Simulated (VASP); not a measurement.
Write the native input for VASP 6.6.1 that does the following.

```yaml
Task: single point
Functional: PBEsol
Potentials_or_basis: VASP PAW PBE potentials, release 64 (Hg, Te)
Cutoff: 500 eV
k_mesh: 10 × 10 × 10
Occupations: fermi-dirac, width 0.1 eV
Spin: no spin polarisation
Dipole_correction: no
Further_INCAR_settings: ALGO = Normal; EDIFF = 1e-06; NBANDS = 16
```

The structure of HgTe lies in POSCAR:

```
HgTe
1.0
    0.0000000000      3.2549147744      3.2549147744
    3.2549147744      0.0000000000      3.2549147744
    3.2549147744      3.2549147744      0.0000000000
Hg Te
1 1
Direct
    0.0000000000      0.0000000000      0.0000000000
    0.7500000000      0.7500000000      0.7500000000
```

The input as run:

INCAR

```
SYSTEM = HgTe
ALGO = Normal
EDIFF = 1E-6
ENCUT = 500
GGA = PS
GGA_COMPAT = .FALSE.
ISIF = 2
ISMEAR = -1
LASPH = .TRUE.
LCHARG = .FALSE.
LREAL = .FALSE.
LWAVE = .FALSE.
NBANDS = 16
NELM = 120
PREC = Accurate
SIGMA = 0.1
```

KPOINTS

```
k-points
0
G
  10 10 10
  0 0 0
```

Potentials or basis: VASP PAW PBE potentials, release 64 (Hg, Te).

Launch:

```console
$ cat potpaw_PBE.64/Hg/POTCAR potpaw_PBE.64/Te/POTCAR > POTCAR
$ mpirun -np 1 vasp_std > vasp.out
```

It gave:

```
Pressure               : 0.1 GPa
Band gap on the k mesh : zero (filled and empty bands touch)
```

Caveat: semilocal functionals underestimate gaps, and a narrow one can read as zero; the PAW data sets were made with another functional, which shifts forces and pressure a little; spin-orbit coupling is left out, which moves the levels of the heavy elements.

Wall time 45 s on 1 thread of Intel Xeon 8481C, on a shared host, peak memory 0.23 GiB.
